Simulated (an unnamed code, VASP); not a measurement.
One calculation of CdSe, two programs

The input POSCAR:

```
CdSe
1.0
   -0.1534428726      3.0370493315      3.0370493315
    3.0370493315     -0.1534428726      3.0370493315
    3.0370493315      3.0370493315     -0.1534428726
Cd Se
1 1
Direct
   -0.0049977614     -0.0049977614     -0.0049977614
    0.2549977614      0.2549977614      0.2549977614
```

The input INCAR.step1:

```
SYSTEM = CdSe
PREC = Accurate ; ENCUT = 520
EDIFF = 1E-5 ; ISMEAR = 0
SIGMA = 0.01 ; LREAL = .False.
LASPH = .True. ; NELM = 60
ALGO = Normal ; ISIF = 2
LWAVE = .True. ; LCHARG = .False.
GGA = PE ; NBANDS = 16
KPAR = 2
```

INCAR.step2

```
SYSTEM = CdSe
PREC = Accurate ; ENCUT = 520
EDIFF = 1E-6 ; ISMEAR = 0
SIGMA = 0.01 ; LREAL = .False.
LASPH = .True. ; NELM = 60
ALGO = Normal ; ISIF = 2
LWAVE = .False. ; LCHARG = .False.
GGA = PE ; LHFCALC = .True.
HFSCREEN = 0.2079 ; PRECFOCK = Normal
ISTART = 1 ; NBANDS = 16
KPAR = 2
```

The input KPOINTS:

```
regular mesh
0
Gamma
  6 6 6
  0 0 0
```

Input for the unnamed code:

```yaml
crystal:
  lattice:
    - [-0.1534428726, 3.0370493315, 3.0370493315]
    - [3.0370493315, -0.1534428726, 3.0370493315]
    - [3.0370493315, 3.0370493315, -0.1534428726]
  atoms:
    - { symbol: Cd, position: [-0.0049977614, -0.0049977614, -0.0049977614] }
    - { symbol: Se, position: [0.2549977614, 0.2549977614, 0.2549977614] }
kpoints:
  mp_grid: { grid: [6, 6, 6] }
  band_path:
    path:
      - [0.0, 0.0, 0.0]
      - [-0.5, -0.5, 0.0]
      - [-0.375, -0.375, 0.25]
      - [-0.375, 0.0, 0.375]
      - [0.0, 0.0, 0.5]
      - [-0.5, -0.25, 0.25]
      - [-0.028646, 0.005208, 0.020833]
    npoints: 1
hamiltonian:
  xc: hse06
scf:
  occupations: { method: fixed }
  n_extra_bands: 4
output:
  forces: true
  stress: true
  eigenvalues: true
  write_density: true
  write_potential: true
  elf: true
  volumetric_format: npy
```

Change from the starting cell: epitaxial_111 strain +4.0%.

Alike in both runs: task single point; functional HSE06; k mesh 6 × 6 × 6; no spin polarisation.

|  | VASP | unnamed code |
| --- | --- | --- |
| version | VASP 6.6.1 | unnamed code |
| potentials or method | VASP PAW PBE potentials, release 64 (Cd, Se) | plane waves, PAW |
| plane-wave cutoff (eV) | 520 | 420 |
| occupations | gaussian, width 0.01 eV | fixed |
| valence electrons in the cell | 18 | 36 |

```tsv
	VASP	unnamed code	unnamed code less VASP
gap on the k mesh at the Fermi level (eV)	1.20	1.20	+0.001
pressure (GPa)	-1.7	-1.9	-0.13
traceless stress, the component that is largest in VASP (GPa)	1.10	1.09	-0.010
rms of the force components (eV/Å)	0.006	0.009	+0.0030
```

Atom by atom the forces differ by 0.003 eV/Å (rms over components). VASP's potentials hold 18 valence electrons a cell and the unnamed code's 36, so a difference there can come from the potentials and not from the codes. The unnamed code's warnings: stress exchange threshold loose, stress scf threshold loose.

Run times:

|  | unnamed code | VASP |
| --- | --- | --- |
| wall time | 34 s | not given |
| run on | 2 threads | 2 cores (one MPI rank each) |
| processor | AMD EPYC 7R13 (Zen 3) | Intel Xeon Platinum 8488C (Sapphire Rapids) |
| GPUs | 1 NVIDIA H100 GPU | none |
| launch command | not recorded | `mpirun -np 2 vasp_std > vasp.out` |

Each run was timed once on a host shared with other jobs, which can slow it. A time includes anything else that the run computed. The unnamed code was a development build. These times show the scale of the cost.
